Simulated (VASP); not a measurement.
# AlN (P6_3mc) in VASP: further runs

Runs on AlN. Level: LDA. Tasks: single point, relaxation of cell and atoms.

Everything below comes from runs of VASP 6.6.1. Logs are shortened: lines on timing, memory, paths and dates and some standing lists are left out, and cuts for length are marked.

### 1 The cell of the first run

The structure is hexagonal, space group P6_3mc (No. 186). The conventional cell has a = 3.013 Å, b = 3.013 Å, c = 4.787 Å, α = 90.00°, β = 90.00°, γ = 120.00°. Within 2.4 Å of Al (site symmetry 3m) lie 4 N at 1.83 to 1.84 Å. N (site symmetry 3m) has 4 Al at 1.83 to 1.84 Å within 2.4 Å.

### 2 Single point, LDA

Input file INCAR:

```
  ALGO = Normal
  EDIFF = 1E-6
  ENCUT = 600
  GGA_COMPAT = F
  ISIF = 2
  ISMEAR = 0
  LASPH = T
  LCHARG = F
  LREAL = F
  LWAVE = F
  NBANDS = 16
  NELM = 120
  PREC = Accurate
  SIGMA = 0.01
```

Input file KPOINTS:

```
k-points
0
Gamma
  8 8 5
```

Input file POSCAR:

```
AlN
1.0
    3.0134681630      0.0000000000      0.0000000000
   -1.5067340815      2.6097399826      0.0000000000
    0.0000000000      0.0000000000      4.7867552764
Al N
2 2
Direct
    0.3333333333      0.6666666667     -0.0021081549
    0.6666666667      0.3333333333      0.4978918451
    0.3333333333      0.6666666667      0.3821081549
    0.6666666667      0.3333333333      0.8821081549
```

Potentials or basis: VASP PAW LDA potentials, release 64 (Al, N).

Launch:

```
$ cat potpaw_LDA.64/Al/POTCAR potpaw_LDA.64/N/POTCAR > POTCAR
$ mpirun -np 1 vasp_std > vasp.out
```

OUTCAR:

```text
EDIFF = 1E-6
   ENCUT = 600
   ISIF = 2
   ISMEAR = 0
   LASPH = T
   LREAL = F
   NELM = 120
   PREC = Accurate

 ion  position               nearest neighbor table
   1  0.333  0.667  0.998-   4 1.83   4 1.83   4 1.83   3 1.84   2 2.96   2 2.96   2 2.96   2 2.96
                             2 2.96   2 2.96
   2  0.667  0.333  0.498-   3 1.83   3 1.83   3 1.83   4 1.84   1 2.96   1 2.96   1 2.96   1 2.96
                             1 2.96   1 2.96
   3  0.333  0.667  0.382-   2 1.83   2 1.83   2 1.83   1 1.84
   4  0.667  0.333  0.882-   1 1.83   1 1.83   1 1.83   2 1.84

  LATTYP: Found a hexagonal cell.
 ALAT       =     3.0134681630
 C/A-ratio  =     1.5884539068

  Lattice vectors:

 A1 = (   3.0134681630,   0.0000000000,   0.0000000000)
 A2 = (  -1.5067340815,   2.6097399826,   0.0000000000)
 A3 = (   0.0000000000,   0.0000000000,   4.7867552764)

Analysis of symmetry for initial positions (statically):
=====================================================================
 Subroutine PRICEL returns:
 Original cell was already a primitive cell.

 Routine SETGRP: Setting up the symmetry group for a
 hexagonal supercell.

 Subroutine GETGRP returns: Found 12 space group operations
 (whereof  6 operations were pure point group operations)
 out of a pool of 24 trial point group operations.

The static configuration has the point symmetry C_3v.
 The point group associated with its full space group is C_6v.

Analysis of symmetry for dynamics (positions and initial velocities):
=====================================================================
 Subroutine PRICEL returns:
 Original cell was already a primitive cell.

 Routine SETGRP: Setting up the symmetry group for a
 hexagonal supercell.

 Subroutine GETGRP returns: Found 12 space group operations
 (whereof  6 operations were pure point group operations)
 out of a pool of 24 trial point group operations.

The dynamic configuration has the point symmetry C_3v.
 The point group associated with its full space group is C_6v.

 Subroutine INISYM returns: Found 12 space group operations
 (whereof  6 operations are pure point group operations),
 and found     1 'primitive' translations

----------------------------------------------------------------------------------------

                                     Primitive cell

  volume of cell :      37.6448

  direct lattice vectors                    reciprocal lattice vectors
     3.013468163  0.000000000  0.000000000     0.331843559  0.191589968  0.000000000
    -1.506734082  2.609739983  0.000000000     0.000000000  0.383179936  0.000000000
     0.000000000  0.000000000  4.786755276     0.000000000  0.000000000  0.208909782

  length of vectors
     3.013468163  3.013468163  4.786755276     0.383179936  0.383179936  0.208909782

  position of ions in fractional coordinates (direct lattice)
     0.333333333  0.666666667  0.997891845
     0.666666667  0.333333333  0.497891845
     0.333333333  0.666666667  0.382108155
     0.666666667  0.333333333  0.882108155

  ion indices of the primitive-cell ions
   primitive index   ion index
                 1           1
                 2           2
                 3           3
                 4           4

----------------------------------------------------------------------------------------

 KPOINTS: k-points

Automatic generation of k-mesh.
 Grid dimensions read from file:
 generate k-points for:    8    8    5

 Generating k-lattice:

  Cartesian coordinates                     Fractional coordinates (reciprocal lattice)
     0.041480445  0.023948746  0.000000000     0.125000000 -0.000000000  0.000000000
     0.000000000  0.047897492  0.000000000     0.000000000  0.125000000  0.000000000
     0.000000000  0.000000000  0.041781956     0.000000000  0.000000000  0.200000000

  Length of vectors
     0.047897492  0.047897492  0.041781956

  Shift w.r.t. Gamma in fractional coordinates (k-lattice)
     0.000000000  0.000000000  0.000000000

 Subroutine IBZKPT returns following result:
 ===========================================

 Found     30 irreducible k-points:

 Following reciprocal coordinates:
            Coordinates               Weight
  0.000000  0.000000  0.000000      1.000000
  0.125000 -0.000000  0.000000      6.000000
  0.250000 -0.000000  0.000000      6.000000
  0.375000  0.000000  0.000000      6.000000
  0.500000 -0.000000  0.000000      3.000000
  0.125000  0.125000  0.000000      6.000000
[... 16 lines left out ...]
  0.250000 -0.000000  0.400000     12.000000
  0.375000  0.000000  0.400000     12.000000
 [... further k-points ...]
   k-points           NKPTS =     30   k-points in BZ     NKDIM =     30   number of bands    NBANDS=     16
   number of dos      NEDOS =    301   number of ions     NIONS =      4
   total plane-waves  NPLWV =  23040
   dimension x,y,z NGX =    24 NGY =   24 NGZ =   40
   dimension x,y,z NGXF=    48 NGYF=   48 NGZF=   80
   ions per type =               2   2
   NGX,Y,Z   is equivalent  to a cutoff of  13.24, 13.24, 13.89 a.u.
   NGXF,Y,Z  is equivalent  to a cutoff of  26.48, 26.48, 27.78 a.u.
 SYSTEM =  unknown system
   PREC   = accura    normal or accurate (medium, high low for compatibility)
   ISTART =      0    job   : 0-new  1-cont  2-samecut
   ICHARG =      2    charge: 1-file 2-atom 10-const
   ISPIN  =      1    spin polarized calculation?
   LNONCOLLINEAR =      F non collinear calculations
   LSORBIT =      F    spin-orbit coupling
   LASPH  =      T    aspherical Exc in radial PAW
   ENCUT  =  600.0 eV  44.10 Ry    6.64 a.u.   6.02  6.02  9.56*2*pi/ulx,y,z
   NELM   =    120;   NELMIN=  2; NELMDL= -5     # of ELM steps
   EDIFF  = 0.1E-05   stopping-criterion for ELM
   LREAL  =      F    real-space projection
   EDIFFG = 0.1E-04   stopping-criterion for IOM
   NSW    =      0    number of steps for IOM
   IBRION =     -1    ionic relax: 0-MD 1-quasi-New 2-CG
   NFREE  =      0    steps in history (QN), initial steepest desc. (CG)
   ISIF   =      2    stress and relaxation
   ISYM   =      2    0-nonsym 1-usesym 2-fastsym
   POTIM  = 0.5000    time-step for ionic-motion
   TEBEG  =    0.0;   TEEND  =   0.0 temperature during run
   PSTRESS=    0.0 pullay stress
   NELECT =      16.0000    total number of electrons
   NUPDOWN=      -1.0000    fix difference up-down
   EMIN   =  10.00;   EMAX   =-10.00  energy-range for DOS
   EFERMI =   0.00;   METHOD = LEGACY
   ISMEAR =     0;   SIGMA  =   0.01  broadening in eV -4-tet -1-fermi 0-gaus
   EFERMI_NEDOS =   21; number of points for ismear=-14 and -15
   IALGO  =     38    algorithm
   IMIX   =      4    mixing-type and parameters
     AMIX     =   0.40;   BMIX     =  1.00
     AMIX_MAG =   1.60;   BMIX_MAG =  1.00
  volume/ion in A,a.u.               =       9.41        63.51
  Fermi-wavevector in a.u.,A,eV,Ry     =   1.230873  2.326012 20.613474  1.515048
  Thomas-Fermi vector in A             =   2.365704
   LORBIT       =      0    0 simple, 1 ext, 2 COOP (PROOUT), +10 PAW based schemes
   GGA     = CA    functional components
   LHFCALC =     F    Hartree Fock is set to
   AEXX    =    0.0000 exact exchange contribution
   IVDW    =     0    specifies the selected vdW correction
   LEPSILON=     F    determine dielectric tensor
   LRPA    =     F    only Hartree local field effects (RPA)
 non-spin polarized calculation
 Gauss-broadening in eV      SIGMA  =   0.01
  energy-cutoff  :      600.00
  volume of cell :       37.64
 maximum number of plane-waves:      1272
   NGX = 13   NGY = 13   NGZ = 19

 number of electron      15.9999999 magnetization

 Free energy of the ion-electron system (eV)
  ---------------------------------------------------
  ext. energy  EPLUGINS =         0.00000000
  ---------------------------------------------------
  free energy    TOTEN  =       -32.63762068 eV

  energy without entropy =      -32.63762068  energy(sigma->0) =      -32.63762068

 E-fermi :   7.1307     XC(G=0): -11.7053

 val. band max:        7.0095523260   @ k =   0.0000   0.0000   0.0000
 cond. band min:      12.0949715658   @ k =   0.3750   0.2500   0.0000
 fundamental gap:      5.0854192398
 Fermi energy:         7.1307024313

 k-point     1 :       0.0000    0.0000    0.0000
  band No.  band energies     occupation
      1      -8.7489      2.00000
      2      -6.1458      2.00000
      3       0.4346      2.00000
      4       5.9692      2.00000
      5       5.9692      2.00000
      6       6.6701      2.00000
[... 8 lines left out ...]
     15      20.8126      0.00000
     16      21.0249      0.00000

 k-point     2 :       0.1250   -0.0000    0.0000
  band No.  band energies     occupation
      1      -8.5233      2.00000
      2      -6.0181      2.00000
      3       0.6895      2.00000
      4       5.0509      2.00000
      5       5.7007      2.00000
      6       5.8689      2.00000
[... 8 lines left out ...]
     15      20.3953      0.00000
     16      20.6186      0.00000

 k-point     3 :       0.2500   -0.0000    0.0000
  band No.  band energies     occupation
      1      -7.8878      2.00000
      2      -5.7153      2.00000
      3       1.4226      2.00000
      4       3.2092      2.00000
      5       4.3827      2.00000
      6       5.1971      2.00000
[... 8 lines left out ...]
     15      19.9972      0.00000
     16      20.8150      0.00000

 k-point     4 :       0.3750    0.0000    0.0000
  band No.  band energies     occupation
      1      -7.0065      2.00000
      2      -5.5054      2.00000
      3       1.6406      2.00000
      4       2.5125      2.00000
      5       3.0679      2.00000
      6       4.7913      2.00000
[... 8 lines left out ...]
     15      20.1162      0.00000
     16      22.6460      0.00000
[... 324 lines left out ...]
 k-point    22 :       0.1250   -0.0000    0.4000
  band No.  band energies     occupation
      1      -7.8542      2.00000
      2      -7.1234      2.00000
      3       2.6126      2.00000
      4       4.1826      2.00000
      5       5.5442      2.00000
      6       6.0024      2.00000
[... 8 lines left out ...]
     15      19.7046      0.00000
     16      19.7772      0.00000

 k-point    23 :       0.2500   -0.0000    0.4000
  band No.  band energies     occupation
      1      -7.2775      2.00000
      2      -6.6307      2.00000
      3       2.3137      2.00000
      4       3.0815      2.00000
      5       4.6758      2.00000
      6       5.5914      2.00000
[... 8 lines left out ...]
     15      20.0777      0.00000
     16      20.6958      0.00000

 k-point    24 :       0.3750    0.0000    0.4000
  band No.  band energies     occupation
      1      -6.5276      2.00000
      2      -6.0631      2.00000
      3       1.2721      2.00000
      4       1.7414      2.00000
      5       4.7799      2.00000
      6       5.2384      2.00000
[... 8 lines left out ...]
     15      20.1765      0.00000
     16      21.5221      0.00000

 [... further k-points ...]

------------------------ aborting loop because EDIFF is reached ----------------------------------------

  FORCE on cell =-STRESS in cart. coord.  units (eV):
  Direction    XX          YY          ZZ          XY          YZ          ZX
  --------------------------------------------------------------------------------------
  -------------------------------------------------------------------------------------
  Total        4.9041209      4.9041209      4.8887182      0.0000000      0.0000000      0.0000000
  in kB      208.7212570    208.7212569    208.0657103      0.0000000      0.0000000      0.0000000
  external PRESSURE =     208.5027414 kB  Pullay stress =       0.0000000 kB

 VOLUME and BASIS-vectors are now :
 -----------------------------------------------------------------------------
  energy-cutoff  :      600.00
  volume of cell :       37.64
      direct lattice vectors                 reciprocal lattice vectors
     3.013468163  0.000000000  0.000000000     0.331843559  0.191589968  0.000000000
    -1.506734082  2.609739983  0.000000000     0.000000000  0.383179936  0.000000000
     0.000000000  0.000000000  4.786755276     0.000000000  0.000000000  0.208909782

 POSITION                                       TOTAL-FORCE (eV/Angst)
 -----------------------------------------------------------------------------------
     -0.00000      1.73983      4.77666         0.000000      0.000000     -0.001387
      1.50673      0.86991      2.38329         0.000000      0.000000     -0.001387
     -0.00000      1.73983      1.82906        -0.000000     -0.000000      0.001387
      1.50673      0.86991      4.22244         0.000000      0.000000      0.001387
 -----------------------------------------------------------------------------------
    total drift:                               -0.000000      0.000000      0.000775

  FREE ENERGIE OF THE ION-ELECTRON SYSTEM (eV)
  ---------------------------------------------------
  free  energy   TOTEN  =       -32.6376206833 eV

  energy  without entropy=      -32.6376206833  energy(sigma->0) =      -32.63762068
```

Run time: 18 s. Hardware: 1 thread of Intel Xeon 8481C, shared host; peak memory 0.14 GiB.

Results:

```
Free energy            : -32.6376 eV
Pressure               : 20.9 GPa
Band gap on the k mesh : 5.09 eV (least direct gap 5.11 eV)
```

Caveat: the cell stands under pressure. Expect the measured gap to be larger: semilocal functionals such as LDA lack the derivative discontinuity.

(Part 1 of 3 ends here.)
